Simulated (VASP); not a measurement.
# WSe2 in VASP: single point with LDA

Aim: the single point of WSe2 with LDA.

Program: VASP 6.6.1. These are calculated values, not measurements. Logs are shortened: lines on timing, memory, paths and dates and some standing lists are left out, and cuts for length are marked.

### 1 The cell of the first run

The cell holds a slab with vacuum, 3 atoms: a = 3.247 Å, b = 3.247 Å, c = 24.988 Å, α = 90.00°, β = 90.00°, γ = 120.00°.

### 2 Single point, LDA

INCAR reads:

```
SYSTEM = WSe2
ALGO     = Normal         ! electronic algorithm
DIPOL    = 0.5 0.5 0.645
EDIFF    = 1E-6           ! SCF threshold, eV
ENCUT    = 400            ! plane-wave cutoff, eV
GGA      = CA             ! functional
GGA_COMPAT= .False.      
IDIPOL   = 3            
ISIF     = 2              ! what is computed and relaxed
ISMEAR   = 0              ! smearing method
LASPH    = .True.         ! aspherical terms in the spheres
LCHARG   = .True.         ! write CHGCAR
LDIPOL   = .True.       
LELF     = .True.         ! ELF
LREAL    = .False.        ! projectors in reciprocal space
LVACPOTAV= .True.       
LVHAR    = .True.       
LWAVE    = .False.        ! write WAVECAR
NBANDS   = 20             ! bands
NELM     = 120            ! most SCF steps
NELMDL   = -8           
PREC     = Accurate       ! precision mode
SIGMA    = 0.04           ! smearing width, eV
```

KPOINTS reads:

```
k-points
0
Gamma
  12 12 1
  0 0 0
```

POSCAR reads:

```
WSe2
1.0
    3.2472422701      0.0000000000      0.0000000000
   -1.6236211351      2.8121942982      0.0000000000
    0.0000000000      0.0000000000     24.9879581036
Se W
2 1
Direct
    0.6666666667      0.3333333333      0.5775155854
    0.6666666667      0.3333333333      0.7120618789
    0.0000000000      1.0000000000      0.6455354913
```

Potentials or basis: VASP PAW LDA potentials, release 64 (Se, W_sv).

Run with:

```sh
$ cat potpaw_LDA.64/Se/POTCAR potpaw_LDA.64/W_sv/POTCAR > POTCAR
$ mpirun -np 1 vasp_std > vasp.out
```

OUTCAR:

```text
SYSTEM = WSe2
   EDIFF = 1E-6
   ENCUT = 400
   GGA = CA
   ISIF = 2
   ISMEAR = 0
   LASPH = .True.
   LREAL = .False.
   NELM = 120
   NELMDL = -8
   PREC = Accurate

 ion  position               nearest neighbor table
   1  0.667  0.333  0.578-   3 2.53   3 2.53   3 2.53
   2  0.667  0.333  0.712-   3 2.51   3 2.51   3 2.51
   3  0.000  0.000  0.646-   2 2.51   2 2.51   2 2.51   1 2.53   1 2.53   1 2.53

  LATTYP: Found a hexagonal cell.
 ALAT       =     3.2472422701
 C/A-ratio  =     7.6951320613

  Lattice vectors:

 A1 = (   3.2472422701,   0.0000000000,   0.0000000000)
 A2 = (  -1.6236211351,   2.8121942982,   0.0000000000)
 A3 = (   0.0000000000,   0.0000000000,  24.9879581036)

Analysis of symmetry for initial positions (statically):
=====================================================================
 Subroutine PRICEL returns:
 Original cell was already a primitive cell.

 Routine SETGRP: Setting up the symmetry group for a
 hexagonal supercell.

 Subroutine GETGRP returns: Found  6 space group operations
 (whereof  6 operations were pure point group operations)
 out of a pool of 24 trial point group operations.

The static configuration has the point symmetry C_3v.

Analysis of symmetry for dynamics (positions and initial velocities):
=====================================================================
 Subroutine PRICEL returns:
 Original cell was already a primitive cell.

 Routine SETGRP: Setting up the symmetry group for a
 hexagonal supercell.

 Subroutine GETGRP returns: Found  6 space group operations
 (whereof  6 operations were pure point group operations)
 out of a pool of 24 trial point group operations.

The dynamic configuration has the point symmetry C_3v.

 Subroutine INISYM returns: Found  6 space group operations
 (whereof  6 operations are pure point group operations),
 and found     1 'primitive' translations

----------------------------------------------------------------------------------------

                                     Primitive cell

  volume of cell :     228.1869

  direct lattice vectors                    reciprocal lattice vectors
     3.247242270  0.000000000  0.000000000     0.307953616  0.177797103  0.000000000
    -1.623621135  2.812194298  0.000000000     0.000000000  0.355594207  0.000000000
     0.000000000  0.000000000 24.987958104     0.000000000  0.000000000  0.040019276

  length of vectors
     3.247242270  3.247242270 24.987958104     0.355594207  0.355594207  0.040019276

  position of ions in fractional coordinates (direct lattice)
     0.666666667  0.333333333  0.577515585
     0.666666667  0.333333333  0.712061879
     0.000000000  0.000000000  0.645535491

  ion indices of the primitive-cell ions
   primitive index   ion index
                 1           1
                 2           2
                 3           3

----------------------------------------------------------------------------------------

 KPOINTS: k-points

Automatic generation of k-mesh.
 Grid dimensions read from file:
 generate k-points for:   12   12    1

 Generating k-lattice:

  Cartesian coordinates                     Fractional coordinates (reciprocal lattice)
     0.025662801  0.014816425  0.000000000     0.083333333  0.000000000  0.000000000
     0.000000000  0.029632851  0.000000000     0.000000000  0.083333333  0.000000000
     0.000000000  0.000000000  0.040019276     0.000000000  0.000000000  1.000000000

  Length of vectors
     0.029632851  0.029632851  0.040019276

  Shift w.r.t. Gamma in fractional coordinates (k-lattice)
     0.000000000  0.000000000  0.000000000

 Subroutine IBZKPT returns following result:
 ===========================================

 Found     19 irreducible k-points:

 Following reciprocal coordinates:
            Coordinates               Weight
  0.000000  0.000000  0.000000      1.000000
  0.083333 -0.000000  0.000000      6.000000
  0.166667 -0.000000  0.000000      6.000000
  0.250000 -0.000000  0.000000      6.000000
  0.333333 -0.000000  0.000000      6.000000
  0.416667 -0.000000  0.000000      6.000000
[... 11 lines left out ...]
  0.333333  0.250000  0.000000     12.000000
  0.333333  0.333333  0.000000      2.000000
   k-points           NKPTS =     19   k-points in BZ     NKDIM =     19   number of bands    NBANDS=     20
   number of dos      NEDOS =    301   number of ions     NIONS =      3
   total plane-waves  NPLWV =  96768
   dimension x,y,z NGX =    24 NGY =   24 NGZ =  168
   dimension x,y,z NGXF=    48 NGYF=   48 NGZF=  336
   ions per type =               2   1
   NGX,Y,Z   is equivalent  to a cutoff of  12.29, 12.29, 11.18 a.u.
   NGXF,Y,Z  is equivalent  to a cutoff of  24.57, 24.57, 22.35 a.u.
 SYSTEM =  WSe2
   PREC   = accura    normal or accurate (medium, high low for compatibility)
   ISTART =      0    job   : 0-new  1-cont  2-samecut
   ICHARG =      2    charge: 1-file 2-atom 10-const
   ISPIN  =      1    spin polarized calculation?
   LNONCOLLINEAR =      F non collinear calculations
   LSORBIT =      F    spin-orbit coupling
   LASPH  =      T    aspherical Exc in radial PAW
   ENCUT  =  400.0 eV  29.40 Ry    5.42 a.u.   5.30  5.30 40.75*2*pi/ulx,y,z
   NELM   =    120;   NELMIN=  2; NELMDL= -8     # of ELM steps
   EDIFF  = 0.1E-05   stopping-criterion for ELM
   LREAL  =      F    real-space projection
   EDIFFG = 0.1E-04   stopping-criterion for IOM
   NSW    =      0    number of steps for IOM
   IBRION =     -1    ionic relax: 0-MD 1-quasi-New 2-CG
   NFREE  =      0    steps in history (QN), initial steepest desc. (CG)
   ISIF   =      2    stress and relaxation
   ISYM   =      2    0-nonsym 1-usesym 2-fastsym
   POTIM  = 0.5000    time-step for ionic-motion
   TEBEG  =    0.0;   TEEND  =   0.0 temperature during run
   PSTRESS=    0.0 pullay stress
   NELECT =      26.0000    total number of electrons
   NUPDOWN=      -1.0000    fix difference up-down
   EMIN   =  10.00;   EMAX   =-10.00  energy-range for DOS
   EFERMI =   0.00;   METHOD = LEGACY
   ISMEAR =     0;   SIGMA  =   0.04  broadening in eV -4-tet -1-fermi 0-gaus
   EFERMI_NEDOS =   21; number of points for ismear=-14 and -15
   IALGO  =     38    algorithm
   IMIX   =      4    mixing-type and parameters
     AMIX     =   0.40;   BMIX     =  1.00
     AMIX_MAG =   1.60;   BMIX_MAG =  1.00
  volume/ion in A,a.u.               =      76.06       513.29
  Fermi-wavevector in a.u.,A,eV,Ry     =   0.793662  1.499804  8.570305  0.629900
  Thomas-Fermi vector in A             =   1.899642
   LORBIT       =      0    0 simple, 1 ext, 2 COOP (PROOUT), +10 PAW based schemes
   GGA     = CA    functional components
   LHFCALC =     F    Hartree Fock is set to
   AEXX    =    0.0000 exact exchange contribution
   IVDW    =     0    specifies the selected vdW correction
   LEPSILON=     F    determine dielectric tensor
   LRPA    =     F    only Hartree local field effects (RPA)
 non-spin polarized calculation
 Gauss-broadening in eV      SIGMA  =   0.04
  energy-cutoff  :      400.00
  volume of cell :      228.19
 maximum number of plane-waves:      4185
 NGX is ok and might be reduce to    24
   NGX = 11   NGY = 11   NGZ = 81

 dipolmoment           0.000000      0.000000     -0.000001 electrons x Angstroem

 number of electron      25.9999998 magnetization

 dipolmoment           0.000000      0.000000      0.001730 electrons x Angstroem

 Free energy of the ion-electron system (eV)
  ---------------------------------------------------
  ext. energy  EPLUGINS =         0.00000000
  ---------------------------------------------------
  free energy    TOTEN  =       -24.11696508 eV

  energy without entropy =      -24.11696508  energy(sigma->0) =      -24.11696508

 E-fermi :  -2.1637     XC(G=0):  -3.3329

 val. band max:       -2.3473635983   @ k =   0.3333   0.3333   0.0000
 cond. band min:      -0.7131246262   @ k =   0.1667   0.1667   0.0000
 fundamental gap:      1.6342389721
 Fermi energy:        -2.1637376333

 k-point     1 :       0.0000    0.0000    0.0000
  band No.  band energies     occupation
      1     -75.8489      2.00000
      2     -40.3926      2.00000
      3     -40.2097      2.00000
      4     -40.2097      2.00000
      5     -17.2763      2.00000
      6     -15.9947      2.00000
[... 12 lines left out ...]
     19       2.6067      0.00000
     20       3.0292      0.00000

 k-point     2 :       0.0833   -0.0000    0.0000
  band No.  band energies     occupation
      1     -75.8480      2.00000
      2     -40.3890      2.00000
      3     -40.2284      2.00000
      4     -40.2140      2.00000
      5     -17.1656      2.00000
      6     -15.9386      2.00000
[... 12 lines left out ...]
     19       2.7518      0.00000
     20       3.2273      0.00000

 k-point     3 :       0.1667   -0.0000    0.0000
  band No.  band energies     occupation
      1     -75.8456      2.00000
      2     -40.3792      2.00000
      3     -40.2791      2.00000
      4     -40.2259      2.00000
      5     -16.8477      2.00000
      6     -15.7780      2.00000
[... 12 lines left out ...]
     19       3.1547      0.00000
     20       3.6563      0.00000

 k-point     4 :       0.2500   -0.0000    0.0000
  band No.  band energies     occupation
      1     -75.8424      2.00000
      2     -40.3659      2.00000
      3     -40.3476      2.00000
      4     -40.2421      2.00000
      5     -16.3678      2.00000
      6     -15.5378      2.00000
[... 12 lines left out ...]
     19       3.7649      0.00000
     20       4.2776      0.00000

 k-point     5 :       0.3333   -0.0000    0.0000
  band No.  band energies     occupation
      1     -75.8391      2.00000
      2     -40.4154      2.00000
      3     -40.3524      2.00000
      4     -40.2582      2.00000
      5     -15.8126      2.00000
      6     -15.2666      2.00000
[... 12 lines left out ...]
     19       4.4112      0.00000
     20       4.4289      0.00000

 k-point     6 :       0.4167   -0.0000    0.0000
  band No.  band energies     occupation
      1     -75.8368      2.00000
      2     -40.4644      2.00000
      3     -40.3425      2.00000
      4     -40.2699      2.00000
      5     -15.3327      2.00000
      6     -15.0406      2.00000
[... 12 lines left out ...]
     19       4.5802      0.00000
     20       4.6682      0.00000

 k-point     7 :       0.5000   -0.0000    0.0000
  band No.  band energies     occupation
      1     -75.8359      2.00000
      2     -40.4823      2.00000
      3     -40.3389      2.00000
      4     -40.2742      2.00000
      5     -15.1355      2.00000
      6     -14.9487      2.00000
[... 12 lines left out ...]
     19       4.7539      0.00000
     20       4.8160      0.00000
[... 162 lines left out ...]
 k-point    15 :       0.3333    0.1667    0.0000
  band No.  band energies     occupation
      1     -75.8359      2.00000
      2     -40.4482      2.00000
      3     -40.3389      2.00000
      4     -40.3094      2.00000
      5     -15.1678      2.00000
      6     -14.9443      2.00000
[... 12 lines left out ...]
     19       5.3063      0.00000
     20       5.5342      0.00000

 k-point    16 :       0.4167    0.1667    0.0000
  band No.  band energies     occupation
      1     -75.8351      2.00000
      2     -40.4600      2.00000
      3     -40.3358      2.00000
      4     -40.3168      2.00000
      5     -14.9964      2.00000
      6     -14.8575      2.00000
[... 12 lines left out ...]
     19       5.7578      0.00000
     20       5.9805      0.00000

 k-point    17 :       0.2500    0.2500    0.0000
  band No.  band energies     occupation
      1     -75.8359      2.00000
      2     -40.4320      2.00000
      3     -40.3389      2.00000
      4     -40.3259      2.00000
      5     -15.1784      2.00000
      6     -14.9427      2.00000
[... 12 lines left out ...]
     19       5.1927      0.00000
     20       5.5578      0.00000

 k-point    18 :       0.3333    0.2500    0.0000
  band No.  band energies     occupation
      1     -75.8347      2.00000
      2     -40.4353      2.00000
      3     -40.3533      2.00000
      4     -40.3340      2.00000
      5     -14.9170      2.00000
      6     -14.8013      2.00000
[... 12 lines left out ...]
     19       4.8985      0.00000
     20       6.0854      0.00000

 k-point    19 :       0.3333    0.3333    0.0000
  band No.  band energies     occupation
      1     -75.8343      2.00000
      2     -40.4137      2.00000
      3     -40.3863      2.00000
      4     -40.3322      2.00000
      5     -14.8283      2.00000
      6     -14.7400      2.00000
[... 12 lines left out ...]
     19       4.2837      0.00000
     20       6.3050      0.00000

------------------------ aborting loop because EDIFF is reached ----------------------------------------

  FORCE on cell =-STRESS in cart. coord.  units (eV):
  Direction    XX          YY          ZZ          XY          YZ          ZX
  --------------------------------------------------------------------------------------
  -------------------------------------------------------------------------------------
  Total       -0.1127289     -0.1127289     -0.6504769      0.0000000      0.0000000      0.0000000
  in kB       -0.7915076     -0.7915076     -4.5672174      0.0000000      0.0000000      0.0000000
  external PRESSURE =      -2.0500775 kB  Pullay stress =       0.0000000 kB

 VOLUME and BASIS-vectors are now :
 -----------------------------------------------------------------------------
  energy-cutoff  :      400.00
  volume of cell :      228.19
      direct lattice vectors                 reciprocal lattice vectors
     3.247242270  0.000000000  0.000000000     0.307953616  0.177797103  0.000000000
    -1.623621135  2.812194298  0.000000000     0.000000000  0.355594207  0.000000000
     0.000000000  0.000000000 24.987958104     0.000000000  0.000000000  0.040019276

 POSITION                                       TOTAL-FORCE (eV/Angst)
 -----------------------------------------------------------------------------------
      1.62362      0.93740     14.43094         0.000000     -0.000000      0.459881
      1.62362      0.93740     17.79297         0.000000     -0.000000      0.094580
      0.00000      0.00000     16.13061        -0.000000      0.000000     -0.554461
 -----------------------------------------------------------------------------------
    total drift:                                0.000000     -0.000000     -0.000639

  FREE ENERGIE OF THE ION-ELECTRON SYSTEM (eV)
  ---------------------------------------------------
  free  energy   TOTEN  =       -24.1169650805 eV

  energy  without entropy=      -24.1169650805  energy(sigma->0) =      -24.11696508

 vacuum level on the upper side and lower side of the slab         3.021         2.987
```

It took 1.8 min on 1 thread of Intel Xeon 8481C, shared host; peak memory 0.26 GiB.

What came out:

```yaml
Free_energy: -24.1170 eV
Largest_force: 0.554 eV/Å
Band_gap_on_the_k_mesh: 1.63 eV (least direct gap 1.78 eV)
```

Forces in eV/Å, atoms in the order of the input:
```
Se   0.000  0.000  0.460
Se   0.000  0.000  0.095
W    0.000  0.000 -0.554
```

Levels at points of the mesh, in eV from the valence-band top:
| k point | band 9 | band 10 | band 11 | band 12 | band 13 | band 14 | band 15 | band 16 | band 17 | band 18 |
| --- | --- | --- | --- | --- | --- | --- | --- | --- | --- | --- |
| (0.00, 0.00, 0.00) | -2.29 | -2.29 | -1.10 | -1.10 | -0.49 | 3.11 | 3.11 | 3.32 | 3.32 | 4.46 |
| (0.50, 0.00, 0.00) | -4.23 | -2.97 | -2.22 | -0.99 | -0.75 | 2.60 | 2.88 | 3.75 | 4.55 | 4.55 |

Caveat: spin-orbit coupling is left out, which moves the levels of the heavy elements.
